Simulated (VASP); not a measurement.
# Zn2S (P4_2/mmc) in VASP: single point with PBE

Aim: the single point of Zn2S with PBE.

Program: VASP 6.6.1. These are calculated values, not measurements. Logs are shortened: lines on timing, memory, paths and dates and some standing lists are left out, and cuts for length are marked.

## Step 1: The cell of the first run

Symmetry: P4_2/mmc, No. 131, tetragonal system. Conventional cell: a = 4.650 Å, b = 4.650 Å, c = 6.039 Å, α = 90.00°, β = 90.00°, γ = 90.00°. Zn (site symmetry m2m) has 2 Zn at 2.25 to 2.40 Å and 2 S at 2.62 Å within 3.0 Å. Within 3.5 Å of S (site symmetry mmm) lie 8 Zn at 2.62 to 3.22 Å.

The cell was generated, and may not be a known phase.

## Step 2: Single point, PBE

File INCAR:

```
SYSTEM = Zn2S
  PREC = Accurate
  ENCUT = 500
  EDIFF = 1E-6
  ISMEAR = 0
  SIGMA = 0.2
  LREAL = .False.
  LASPH = .True.
  NELM = 120
  ALGO = Normal
  ISIF = 2
  LWAVE = .False.
  LCHARG = .False.
  GGA = PE
  NBANDS = 39
  GGA_COMPAT = .False.
```

File KPOINTS:

```
Automatic mesh
0
Gamma
  4 4 3
  0 0 0
```

File POSCAR:

```
Zn2S
1.0
    4.6503672073      0.0000000000      0.0000000000
    0.0000000000      4.6503672073      0.0000000000
    0.0000000000      0.0000000000      6.0389371421
Zn S
4 2
Direct
    0.2577975240      0.0000000000      0.0000000000
    0.7422024760      0.0000000000      0.0000000000
    0.0000000000      0.2577975240      0.5000000000
    0.0000000000      0.7422024760      0.5000000000
    0.0000000000      0.5000000000      0.0000000000
    0.5000000000      0.0000000000      0.5000000000
```

Potentials or basis: VASP PAW PBE potentials, release 64 (Zn, S).

Launch:

```bash
$ cat potpaw_PBE.64/Zn/POTCAR potpaw_PBE.64/S/POTCAR > POTCAR
$ mpirun -np 1 vasp_std > vasp.out
```

OUTCAR:

```text
SYSTEM = Zn2S
   PREC = Accurate
   ENCUT = 500
   EDIFF = 1E-6
   ISMEAR = 0
   LREAL = .False.
   LASPH = .True.
   NELM = 120
   ISIF = 2
   GGA = PE

 ion  position               nearest neighbor table
   1  0.258  0.000  0.000-   2 2.25   2 2.40   5 2.62   5 2.62
   2  0.742  0.000  0.000-   1 2.25   1 2.40   5 2.62   5 2.62
   3  0.000  0.258  0.500-   4 2.25   4 2.40   6 2.62   6 2.62
   4  0.000  0.742  0.500-   3 2.25   3 2.40   6 2.62   6 2.62
   5  0.000  0.500  0.000-   1 2.62   2 2.62   1 2.62   2 2.62
   6  0.500  0.000  0.500-   3 2.62   4 2.62   3 2.62   4 2.62

  LATTYP: Found a simple tetragonal cell.
 ALAT       =     4.6503672073
 C/A-ratio  =     1.2985936105

  Lattice vectors:

 A1 = (   4.6503672073,   0.0000000000,   0.0000000000)
 A2 = (   0.0000000000,   4.6503672073,   0.0000000000)
 A3 = (   0.0000000000,   0.0000000000,   6.0389371421)

Analysis of symmetry for initial positions (statically):
=====================================================================
 Subroutine PRICEL returns:
 Original cell was already a primitive cell.

 Routine SETGRP: Setting up the symmetry group for a
 simple tetragonal supercell.

 Subroutine GETGRP returns: Found 16 space group operations
 (whereof  8 operations were pure point group operations)
 out of a pool of 16 trial point group operations.

The static configuration has the point symmetry D_2h.
 The point group associated with its full space group is D_4h.

Analysis of symmetry for dynamics (positions and initial velocities):
=====================================================================
 Subroutine PRICEL returns:
 Original cell was already a primitive cell.

 Routine SETGRP: Setting up the symmetry group for a
 simple tetragonal supercell.

 Subroutine GETGRP returns: Found 16 space group operations
 (whereof  8 operations were pure point group operations)
 out of a pool of 16 trial point group operations.

The dynamic configuration has the point symmetry D_2h.
 The point group associated with its full space group is D_4h.

 Subroutine INISYM returns: Found 16 space group operations
 (whereof  8 operations are pure point group operations),
 and found     1 'primitive' translations

----------------------------------------------------------------------------------------

                                     Primitive cell

  volume of cell :     130.5975

  direct lattice vectors                    reciprocal lattice vectors
     4.650367207  0.000000000  0.000000000     0.215036782  0.000000000  0.000000000
     0.000000000  4.650367207  0.000000000     0.000000000  0.215036782  0.000000000
     0.000000000  0.000000000  6.038937142     0.000000000  0.000000000  0.165592053

  length of vectors
     4.650367207  4.650367207  6.038937142     0.215036782  0.215036782  0.165592053

  position of ions in fractional coordinates (direct lattice)
     0.257797524  0.000000000  0.000000000
     0.742202476  0.000000000  0.000000000
     0.000000000  0.257797524  0.500000000
     0.000000000  0.742202476  0.500000000
     0.000000000  0.500000000  0.000000000
     0.500000000  0.000000000  0.500000000

  ion indices of the primitive-cell ions
   primitive index   ion index
                 1           1
                 2           2
                 3           3
                 4           4
                 5           5
                 6           6

----------------------------------------------------------------------------------------

 KPOINTS: Automatic mesh

Automatic generation of k-mesh.
 Grid dimensions read from file:
 generate k-points for:    4    4    3

 Generating k-lattice:

  Cartesian coordinates                     Fractional coordinates (reciprocal lattice)
     0.053759196  0.000000000  0.000000000     0.250000000  0.000000000  0.000000000
     0.000000000  0.053759196  0.000000000     0.000000000  0.250000000  0.000000000
     0.000000000  0.000000000  0.055197351     0.000000000  0.000000000  0.333333333

  Length of vectors
     0.053759196  0.053759196  0.055197351

  Shift w.r.t. Gamma in fractional coordinates (k-lattice)
     0.000000000  0.000000000  0.000000000

 Subroutine IBZKPT returns following result:
 ===========================================

 Found     12 irreducible k-points:

 Following reciprocal coordinates:
            Coordinates               Weight
  0.000000  0.000000  0.000000      1.000000
  0.250000  0.000000  0.000000      4.000000
  0.500000  0.000000  0.000000      2.000000
  0.250000  0.250000  0.000000      4.000000
  0.500000  0.250000  0.000000      4.000000
  0.500000  0.500000  0.000000      1.000000
  0.000000  0.000000  0.333333      2.000000
  0.250000  0.000000  0.333333      8.000000
  0.500000  0.000000  0.333333      4.000000
  0.250000  0.250000  0.333333      8.000000
  0.500000  0.250000  0.333333      8.000000
  0.500000  0.500000  0.333333      2.000000
   k-points           NKPTS =     12   k-points in BZ     NKDIM =     12   number of bands    NBANDS=     39
   number of dos      NEDOS =    301   number of ions     NIONS =      6
   total plane-waves  NPLWV =  62208
   dimension x,y,z NGX =    36 NGY =   36 NGZ =   48
   dimension x,y,z NGXF=    72 NGYF=   72 NGZF=   96
   ions per type =               4   2
   NGX,Y,Z   is equivalent  to a cutoff of  12.87, 12.87, 13.21 a.u.
   NGXF,Y,Z  is equivalent  to a cutoff of  25.74, 25.74, 26.43 a.u.
 SYSTEM =  Zn2S
   PREC   = accura    normal or accurate (medium, high low for compatibility)
   ISTART =      0    job   : 0-new  1-cont  2-samecut
   ICHARG =      2    charge: 1-file 2-atom 10-const
   ISPIN  =      1    spin polarized calculation?
   LNONCOLLINEAR =      F non collinear calculations
   LSORBIT =      F    spin-orbit coupling
   LASPH  =      T    aspherical Exc in radial PAW
   ENCUT  =  500.0 eV  36.75 Ry    6.06 a.u.   8.48  8.48 11.01*2*pi/ulx,y,z
   NELM   =    120;   NELMIN=  2; NELMDL= -5     # of ELM steps
   EDIFF  = 0.1E-05   stopping-criterion for ELM
   LREAL  =      F    real-space projection
   EDIFFG = 0.1E-04   stopping-criterion for IOM
   NSW    =      0    number of steps for IOM
   IBRION =     -1    ionic relax: 0-MD 1-quasi-New 2-CG
   NFREE  =      0    steps in history (QN), initial steepest desc. (CG)
   ISIF   =      2    stress and relaxation
   ISYM   =      2    0-nonsym 1-usesym 2-fastsym
   POTIM  = 0.5000    time-step for ionic-motion
   TEBEG  =    0.0;   TEEND  =   0.0 temperature during run
   PSTRESS=    0.0 pullay stress
   NELECT =      60.0000    total number of electrons
   NUPDOWN=      -1.0000    fix difference up-down
   EMIN   =  10.00;   EMAX   =-10.00  energy-range for DOS
   EFERMI =   0.00;   METHOD = LEGACY
   ISMEAR =     0;   SIGMA  =   0.20  broadening in eV -4-tet -1-fermi 0-gaus
   EFERMI_NEDOS =   21; number of points for ismear=-14 and -15
   IALGO  =     38    algorithm
   IMIX   =      4    mixing-type and parameters
     AMIX     =   0.40;   BMIX     =  1.00
     AMIX_MAG =   1.60;   BMIX_MAG =  1.00
  volume/ion in A,a.u.               =      21.77       146.89
  Fermi-wavevector in a.u.,A,eV,Ry     =   1.263224  2.387147 21.711279  1.595734
  Thomas-Fermi vector in A             =   2.396592
   LORBIT       =      0    0 simple, 1 ext, 2 COOP (PROOUT), +10 PAW based schemes
   GGA     = PE    functional components
   LHFCALC =     F    Hartree Fock is set to
   AEXX    =    0.0000 exact exchange contribution
   IVDW    =     0    specifies the selected vdW correction
   LEPSILON=     F    determine dielectric tensor
   LRPA    =     F    only Hartree local field effects (RPA)
 non-spin polarized calculation
 Gauss-broadening in eV      SIGMA  =   0.20
  energy-cutoff  :      500.00
  volume of cell :      130.60
 maximum number of plane-waves:      3326
 NGX is ok and might be reduce to    36

 number of electron      60.0000045 magnetization

 Free energy of the ion-electron system (eV)
  ---------------------------------------------------
  ext. energy  EPLUGINS =         0.00000000
  ---------------------------------------------------
  free energy    TOTEN  =       -11.75738508 eV

  energy without entropy =      -11.73612525  energy(sigma->0) =      -11.74675516

 E-fermi :   1.7217     XC(G=0):  -9.3296

 val. band max:        1.7180665644   @ k =   0.5000   0.0000   0.0000
 cond. band min:       1.7531069028   @ k =   0.0000   0.0000   0.0000
 fundamental gap:      0.0350403384
 Fermi energy:         1.7216690043

 k-point     1 :       0.0000    0.0000    0.0000
  band No.  band energies     occupation
      1     -11.2698      2.00000
      2     -10.7597      2.00000
      3      -6.6527      2.00000
      4      -6.6452      2.00000
      5      -6.1222      2.00000
      6      -6.1222      2.00000
[... 31 lines left out ...]
     38       7.1184      0.00000
     39       8.0845      0.00000

 k-point     2 :       0.2500    0.0000    0.0000
  band No.  band energies     occupation
      1     -11.1323      2.00000
      2     -10.7493      2.00000
      3      -6.7363      2.00000
      4      -6.3537      2.00000
      5      -6.0235      2.00000
      6      -5.9896      2.00000
[... 31 lines left out ...]
     38       7.0374      0.00000
     39       8.0762      0.00000

 k-point     3 :       0.5000    0.0000    0.0000
  band No.  band energies     occupation
      1     -10.9425      2.00000
      2     -10.7814      2.00000
      3      -6.8356      2.00000
      4      -5.9431      2.00000
      5      -5.7931      2.00000
      6      -5.7375      2.00000
[... 328 lines left out ...]
 k-point    11 :       0.5000    0.2500    0.3333
  band No.  band energies     occupation
      1     -10.8265      2.00000
      2     -10.7468      2.00000
      3      -6.5001      2.00000
      4      -5.8223      2.00000
      5      -5.7346      2.00000
      6      -5.6882      2.00000
[... 31 lines left out ...]
     38       7.5334      0.00000
     39       8.7755      0.00000

 k-point    12 :       0.5000    0.5000    0.3333
  band No.  band energies     occupation
      1     -10.7261      2.00000
      2     -10.7261      2.00000
      3      -5.7274      2.00000
      4      -5.7274      2.00000
      5      -5.6862      2.00000
      6      -5.6603      2.00000
[... 31 lines left out ...]
     38       8.4648      0.00000
     39       8.4684      0.00000

------------------------ aborting loop because EDIFF is reached ----------------------------------------

  FORCE on cell =-STRESS in cart. coord.  units (eV):
  Direction    XX          YY          ZZ          XY          YZ          ZX
  --------------------------------------------------------------------------------------
  -------------------------------------------------------------------------------------
  Total        0.6034976      0.6034976      0.1201678      0.0000000      0.0000000      0.0000000
  in kB        7.4037391      7.4037391      1.4742247      0.0000000      0.0000000      0.0000000
  external PRESSURE =       5.4272343 kB  Pullay stress =       0.0000000 kB

 VOLUME and BASIS-vectors are now :
 -----------------------------------------------------------------------------
  energy-cutoff  :      500.00
  volume of cell :      130.60
      direct lattice vectors                 reciprocal lattice vectors
     4.650367207  0.000000000  0.000000000     0.215036782  0.000000000  0.000000000
     0.000000000  4.650367207  0.000000000     0.000000000  0.215036782  0.000000000
     0.000000000  0.000000000  6.038937142     0.000000000  0.000000000  0.165592053

 POSITION                                       TOTAL-FORCE (eV/Angst)
 -----------------------------------------------------------------------------------
      1.19885      0.00000      0.00000         0.008619      0.000000      0.000000
      3.45151      0.00000      0.00000        -0.008619      0.000000      0.000000
      0.00000      1.19885      3.01947        -0.000000      0.008619      0.000000
      0.00000      3.45151      3.01947         0.000000     -0.008619      0.000000
      0.00000      2.32518      0.00000        -0.000000      0.000000      0.000000
      2.32518      0.00000      3.01947        -0.000000      0.000000      0.000000
 -----------------------------------------------------------------------------------
    total drift:                                0.000000      0.000000      0.000000

  FREE ENERGIE OF THE ION-ELECTRON SYSTEM (eV)
  ---------------------------------------------------
  free  energy   TOTEN  =       -11.7573850787 eV

  energy  without entropy=      -11.7361252509  energy(sigma->0) =      -11.74675516
```

It took 48 s on 1 thread of Intel Xeon 8259CL, shared host; peak memory 0.25 GiB.

What came out:

```yaml
Free_energy: -11.7574 eV
Pressure: 0.5 GPa
Largest_force: 0.009 eV/Å
Band_gap_on_the_k_mesh: 0.04 eV (least direct gap 0.53 eV)
```

Forces on the atoms (eV/Å):
```
Zn   0.009  0.000  0.000
Zn  -0.009  0.000  0.000
Zn   0.000  0.009  0.000
Zn   0.000 -0.009  0.000
S    0.000  0.000  0.000
S    0.000  0.000  0.000
```

Stress tensor (GPa, compression positive):
```
0.74 0.00 0.00
0.00 0.74 0.00
0.00 0.00 0.15
```

Levels at points of the mesh, in eV from the valence-band top:
```tsv
k point	band 27	band 28	band 29	band 30	band 31	band 32	band 33	band 34
(0.00, 0.00, 0.00)	-3.14	-1.96	-1.96	-1.61	0.07	1.81	3.59	5.08
(0.50, 0.00, 0.00)	-2.49	-2.17	-1.96	-0.55	0.04	2.20	2.83	3.28
(0.50, 0.50, 0.00)	-3.12	-2.39	-2.39	-2.33	0.50	2.75	3.44	5.27
```

Caveat: the smearing spreads over this small gap. A k mesh can miss the band edges.
